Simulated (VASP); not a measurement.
# Ge in VASP: electric field gradients with PBE

Aim: the electric field gradients of Ge with PBE.

Program: VASP 6.6.1. These are calculated values, not measurements. Logs are shortened: lines on timing, memory, paths and dates and some standing lists are left out, and cuts for length are marked.

### 1 The cell of the first run

The cell holds a slab with vacuum, 2 atoms: a = 4.098 Å, b = 4.098 Å, c = 16.000 Å, α = 90.00°, β = 90.00°, γ = 120.00°.

### 2 Electric field gradients, PBE

INCAR reads:

```
PREC     = Accurate       # precision mode
ENCUT    = 410            # plane-wave cutoff, eV
EDIFF    = 1E-8           # SCF threshold, eV
ISMEAR   = -1             # smearing method
SIGMA    = 0.03           # smearing width, eV
LREAL    = F              # projectors in reciprocal space
LASPH    = T              # aspherical terms in the spheres
NELM     = 120            # most SCF steps
ALGO     = Normal         # electronic algorithm
ISIF     = 2              # what is computed and relaxed
LWAVE    = F              # write WAVECAR
LCHARG   = F              # write CHGCAR
LDIPOL   = T            
IDIPOL   = 3            
DIPOL    = 0.5 0.5 0.500
GGA      = PE             # functional
LEFG     = T            
NBANDS   = 21             # bands
GGA_COMPAT= F            
NELMDL   = -8
```

KPOINTS reads:

```
Automatic mesh
0
Gamma
  12 12 1
```

POSCAR reads:

```
Ge
1.0
    4.0978746557      0.0000000000      0.0000000000
   -2.0489373279      3.5488635534      0.0000000000
    0.0000000000      0.0000000000     16.0000000000
Ge
2
Direct
    0.3333333333      0.6666666667      0.5000000000
    0.6666666667      0.3333333333      0.5000000000
```

Potentials or basis: VASP PAW PBE potentials, release 64 (Ge_d).

Run with:

```sh
cat potpaw_PBE.64/Ge_d/POTCAR > POTCAR
mpirun -np 1 vasp_std > vasp.out
```

OUTCAR:

```text
PREC = Accurate
   ENCUT = 410
   EDIFF = 1E-8
   ISMEAR = -1
   LREAL = F
   LASPH = T
   NELM = 120
   ISIF = 2
   GGA = PE
   NELMDL = -8

 ion  position               nearest neighbor table
   1  0.333  0.667  0.500-   2 2.37   2 2.37   2 2.37
   2  0.667  0.333  0.500-   1 2.37   1 2.37   1 2.37

  LATTYP: Found a hexagonal cell.
 ALAT       =     4.0978746557
 C/A-ratio  =     3.9044630069

  Lattice vectors:

 A1 = (   4.0978746557,   0.0000000000,   0.0000000000)
 A2 = (  -2.0489373279,   3.5488635534,   0.0000000000)
 A3 = (   0.0000000000,   0.0000000000,  16.0000000000)

Analysis of symmetry for initial positions (statically):
=====================================================================
 Subroutine PRICEL returns:
 Original cell was already a primitive cell.

 Routine SETGRP: Setting up the symmetry group for a
 hexagonal supercell.

 Subroutine GETGRP returns: Found 24 space group operations
 (whereof 24 operations were pure point group operations)
 out of a pool of 24 trial point group operations.

The static configuration has the point symmetry D_6h.

Analysis of symmetry for dynamics (positions and initial velocities):
=====================================================================
 Subroutine PRICEL returns:
 Original cell was already a primitive cell.

 Routine SETGRP: Setting up the symmetry group for a
 hexagonal supercell.

 Subroutine GETGRP returns: Found 24 space group operations
 (whereof 24 operations were pure point group operations)
 out of a pool of 24 trial point group operations.

The dynamic configuration has the point symmetry D_6h.

 Subroutine INISYM returns: Found 24 space group operations
 (whereof 24 operations are pure point group operations),
 and found     1 'primitive' translations

----------------------------------------------------------------------------------------

                                     Primitive cell

  volume of cell :     232.6848

  direct lattice vectors                    reciprocal lattice vectors
     4.097874656  0.000000000  0.000000000     0.244028938  0.140890173  0.000000000
    -2.048937328  3.548863553  0.000000000     0.000000000  0.281780346  0.000000000
     0.000000000  0.000000000 16.000000000     0.000000000  0.000000000  0.062500000

  length of vectors
     4.097874656  4.097874656 16.000000000     0.281780346  0.281780346  0.062500000

  position of ions in fractional coordinates (direct lattice)
     0.333333333  0.666666667  0.500000000
     0.666666667  0.333333333  0.500000000

  ion indices of the primitive-cell ions
   primitive index   ion index
                 1           1
                 2           2

----------------------------------------------------------------------------------------

 KPOINTS: Automatic mesh

Automatic generation of k-mesh.
 Grid dimensions read from file:
 generate k-points for:   12   12    1

 Generating k-lattice:

  Cartesian coordinates                     Fractional coordinates (reciprocal lattice)
     0.020335745  0.011740848  0.000000000     0.083333333 -0.000000000  0.000000000
     0.000000000  0.023481696  0.000000000     0.000000000  0.083333333  0.000000000
     0.000000000  0.000000000  0.062500000     0.000000000  0.000000000  1.000000000

  Length of vectors
     0.023481696  0.023481696  0.062500000

  Shift w.r.t. Gamma in fractional coordinates (k-lattice)
     0.000000000  0.000000000  0.000000000

 Subroutine IBZKPT returns following result:
 ===========================================

 Found     19 irreducible k-points:

 Following reciprocal coordinates:
            Coordinates               Weight
  0.000000  0.000000  0.000000      1.000000
  0.083333  0.000000  0.000000      6.000000
  0.166667  0.000000  0.000000      6.000000
  0.250000 -0.000000  0.000000      6.000000
  0.333333 -0.000000  0.000000      6.000000
  0.416667  0.000000  0.000000      6.000000
[... 11 lines left out ...]
  0.333333  0.250000  0.000000     12.000000
  0.333333  0.333333  0.000000      2.000000
   k-points           NKPTS =     19   k-points in BZ     NKDIM =     19   number of bands    NBANDS=     21
   number of dos      NEDOS =    301   number of ions     NIONS =      2
   total plane-waves  NPLWV =  84672
   dimension x,y,z NGX =    28 NGY =   28 NGZ =  108
   dimension x,y,z NGXF=    56 NGYF=   56 NGZF=  216
   ions per type =               2
   NGX,Y,Z   is equivalent  to a cutoff of  11.36, 11.36, 11.22 a.u.
   NGXF,Y,Z  is equivalent  to a cutoff of  22.72, 22.72, 22.44 a.u.
 SYSTEM =  unknown system
   PREC   = accura    normal or accurate (medium, high low for compatibility)
   ISTART =      0    job   : 0-new  1-cont  2-samecut
   ICHARG =      2    charge: 1-file 2-atom 10-const
   ISPIN  =      1    spin polarized calculation?
   LNONCOLLINEAR =      F non collinear calculations
   LSORBIT =      F    spin-orbit coupling
   LASPH  =      T    aspherical Exc in radial PAW
   ENCUT  =  410.0 eV  30.13 Ry    5.49 a.u.   6.77  6.77 26.42*2*pi/ulx,y,z
   NELM   =    120;   NELMIN=  2; NELMDL= -8     # of ELM steps
   EDIFF  = 0.1E-07   stopping-criterion for ELM
   LREAL  =      F    real-space projection
   EDIFFG = 0.1E-06   stopping-criterion for IOM
   NSW    =      0    number of steps for IOM
   IBRION =     -1    ionic relax: 0-MD 1-quasi-New 2-CG
   NFREE  =      0    steps in history (QN), initial steepest desc. (CG)
   ISIF   =      2    stress and relaxation
   ISYM   =      2    0-nonsym 1-usesym 2-fastsym
   POTIM  = 0.5000    time-step for ionic-motion
   TEBEG  =    0.0;   TEEND  =   0.0 temperature during run
   PSTRESS=    0.0 pullay stress
   NELECT =      28.0000    total number of electrons
   NUPDOWN=      -1.0000    fix difference up-down
   EMIN   =  10.00;   EMAX   =-10.00  energy-range for DOS
   EFERMI =   0.00;   METHOD = LEGACY
   ISMEAR =    -1;   SIGMA  =   0.03  broadening in eV -4-tet -1-fermi 0-gaus
   EFERMI_NEDOS =   21; number of points for ismear=-14 and -15
   IALGO  =     38    algorithm
   IMIX   =      4    mixing-type and parameters
     AMIX     =   0.40;   BMIX     =  1.00
     AMIX_MAG =   1.60;   BMIX_MAG =  1.00
  volume/ion in A,a.u.               =     116.34       785.12
  Fermi-wavevector in a.u.,A,eV,Ry     =   0.808236  1.527345  8.887944  0.653245
  Thomas-Fermi vector in A             =   1.917004
   LORBIT       =      0    0 simple, 1 ext, 2 COOP (PROOUT), +10 PAW based schemes
   GGA     = PE    functional components
   LHFCALC =     F    Hartree Fock is set to
   AEXX    =    0.0000 exact exchange contribution
   IVDW    =     0    specifies the selected vdW correction
   LEPSILON=     F    determine dielectric tensor
   LRPA    =     F    only Hartree local field effects (RPA)
 non-spin polarized calculation
  energy-cutoff  :      410.00
  volume of cell :      232.68
 maximum number of plane-waves:      4414
 NGX is ok and might be reduce to    28
   NGX = 13   NGY = 13   NGZ = 53

 number of electron      28.0000048 magnetization

 dipolmoment           0.000000      0.000000      0.000000 electrons x Angstroem

 Free energy of the ion-electron system (eV)
  ---------------------------------------------------
  ext. energy  EPLUGINS =         0.00000000
  ---------------------------------------------------
  free energy    TOTEN  =        -7.82609176 eV

  energy without entropy =       -7.82493971  energy(sigma->0) =       -7.82551573

 E-fermi :  -2.8106     XC(G=0):  -2.7734

 val. band max:       -3.0390228814   @ k =   0.3333   0.2500   0.0000
 cond. band min:      -2.7625175201   @ k =   0.0833   0.0000   0.0000
 fundamental gap:      0.2765053613
 Fermi energy:        -2.8105912373

 k-point     1 :       0.0000    0.0000    0.0000
  band No.  band energies     occupation
      1     -27.8077      2.00000
      2     -27.7785      2.00000
      3     -27.7785      2.00000
      4     -27.7284      2.00000
      5     -27.7284      2.00000
      6     -27.6160      2.00000
[... 13 lines left out ...]
     20       2.1860      0.00000
     21       2.8604      0.00000

 k-point     2 :       0.0833    0.0000    0.0000
  band No.  band energies     occupation
      1     -27.8099      2.00000
      2     -27.7904      2.00000
      3     -27.7868      2.00000
      4     -27.7294      2.00000
      5     -27.7266      2.00000
      6     -27.6056      2.00000
[... 13 lines left out ...]
     20       2.2705      0.00000
     21       2.5074      0.00000

 k-point     3 :       0.1667    0.0000    0.0000
  band No.  band energies     occupation
      1     -27.8257      2.00000
      2     -27.8166      2.00000
      3     -27.7940      2.00000
      4     -27.7323      2.00000
      5     -27.7215      2.00000
      6     -27.5853      2.00000
[... 13 lines left out ...]
     20       2.0641      0.00000
     21       2.5206      0.00000
[... 337 lines left out ...]
 k-point    18 :       0.3333    0.2500    0.0000
  band No.  band energies     occupation
      1     -27.9404      2.00000
      2     -27.8295      2.00000
      3     -27.8038      2.00000
      4     -27.7500      2.00000
      5     -27.6703      2.00000
      6     -27.6362      2.00000
[... 13 lines left out ...]
     20       4.5766      0.00000
     21       4.8908      0.00000

 k-point    19 :       0.3333    0.3333    0.0000
  band No.  band energies     occupation
      1     -27.9459      2.00000
      2     -27.8155      2.00000
      3     -27.8155      2.00000
      4     -27.7513      2.00000
      5     -27.6533      2.00000
      6     -27.6533      2.00000
[... 13 lines left out ...]
     20       4.3924      0.00000
     21       4.3924      0.00000

------------------------ aborting loop because EDIFF is reached ----------------------------------------

 vacuum level on the upper side and lower side of the slab       (xc-potential included)        -0.074        -0.074

  FORCE on cell =-STRESS in cart. coord.  units (eV):
  Direction    XX          YY          ZZ          XY          YZ          ZX
  --------------------------------------------------------------------------------------
  -------------------------------------------------------------------------------------
  Total       -0.1311916     -0.1311916     -0.1094402      0.0000000     -0.0000000      0.0000000
  in kB       -0.9033349     -0.9033349     -0.7535628      0.0000000     -0.0000000      0.0000000
  external PRESSURE =      -0.8534109 kB  Pullay stress =       0.0000000 kB

 VOLUME and BASIS-vectors are now :
 -----------------------------------------------------------------------------
  energy-cutoff  :      410.00
  volume of cell :      232.68
      direct lattice vectors                 reciprocal lattice vectors
     4.097874656  0.000000000  0.000000000     0.244028938  0.140890173  0.000000000
    -2.048937328  3.548863553  0.000000000     0.000000000  0.281780346  0.000000000
     0.000000000  0.000000000 16.000000000     0.000000000  0.000000000  0.062500000

 POSITION                                       TOTAL-FORCE (eV/Angst)
 -----------------------------------------------------------------------------------
     -0.00000      2.36591      8.00000         0.000000     -0.000000      0.000000
      2.04894      1.18295      8.00000        -0.000000      0.000000      0.000000
 -----------------------------------------------------------------------------------
    total drift:                                0.000000      0.000000      0.000000

  FREE ENERGIE OF THE ION-ELECTRON SYSTEM (eV)
  ---------------------------------------------------
  free  energy   TOTEN  =        -7.8260917576 eV

  energy  without entropy=       -7.8249397124  energy(sigma->0) =       -7.82551573

 Electric field gradients (V/A^2)
---------------------------------------------------------------------
 ion       V_xx      V_yy      V_zz      V_xy      V_xz      V_yz
---------------------------------------------------------------------
   1      -6.271    -6.271    12.543    -0.000     0.000    -0.000
   2      -6.271    -6.271    12.543    -0.000     0.000    -0.000
---------------------------------------------------------------------

 Electric field gradients after diagonalization (V/A^2)
 (convention: |V_zz| > |V_xx| > |V_yy|)
----------------------------------------------------------------------
 ion       V_xx      V_yy      V_zz     asymmetry (V_yy - V_xx)/ V_zz
----------------------------------------------------------------------
   1      -6.272    -6.271    12.543       0.000
   2      -6.272    -6.271    12.543       0.000
----------------------------------------------------------------------

           NMR quadrupolar parameters

 Cq : quadrupolar parameter    Cq=e*Q*V_zz/h
 eta: asymmetry parameters     (V_yy - V_xx)/ V_zz
 Q  : nuclear electric quadrupole moment in mb (millibarn)
----------------------------------------------------------------------
 ion       Cq(MHz)       eta       Q (mb)
----------------------------------------------------------------------
   1       0.030       0.000       1.000
   2       0.030       0.000       1.000
----------------------------------------------------------------------

 vacuum level on the upper side and lower side of the slab         1.825         1.825
```

It took 1.7 min on 1 thread of Intel Xeon (Emerald Rapids), shared host; peak memory 0.28 GiB.

What came out:

* Free energy: -7.8261 eV
* Band gap on the k mesh: zero (bands 14 and 15 overlap by 1.46 eV)
* Largest electric field gradient by atom: Ge +12.5 V/Å²

Levels at points of the mesh, in eV from the Fermi level:
| k point | band 12 | band 13 | band 14 | band 15 | band 16 | band 17 |
| --- | --- | --- | --- | --- | --- | --- |
| (0.00, 0.00, 0.00) | -2.65 | -1.43 | -1.43 | -1.14 | 3.36 | 3.36 |
| (0.50, 0.00, 0.00) | -8.00 | -2.89 | -0.65 | 0.56 | 1.13 | 6.14 |

Electric field gradients, principal values (V/Å²):
| atom | least | middle | greatest (by size) |
| --- | --- | --- | --- |
| 1 Ge | -6.271 | -6.272 | 12.543 |
| 2 Ge | -6.271 | -6.272 | 12.543 |

Caveat: without QUAD_EFG the Cq values of the log hold for a quadrupole moment of 1 mb, not for the nuclei.

The gap in the log of VASP goes by the Fermi energy; the results here count the filled bands.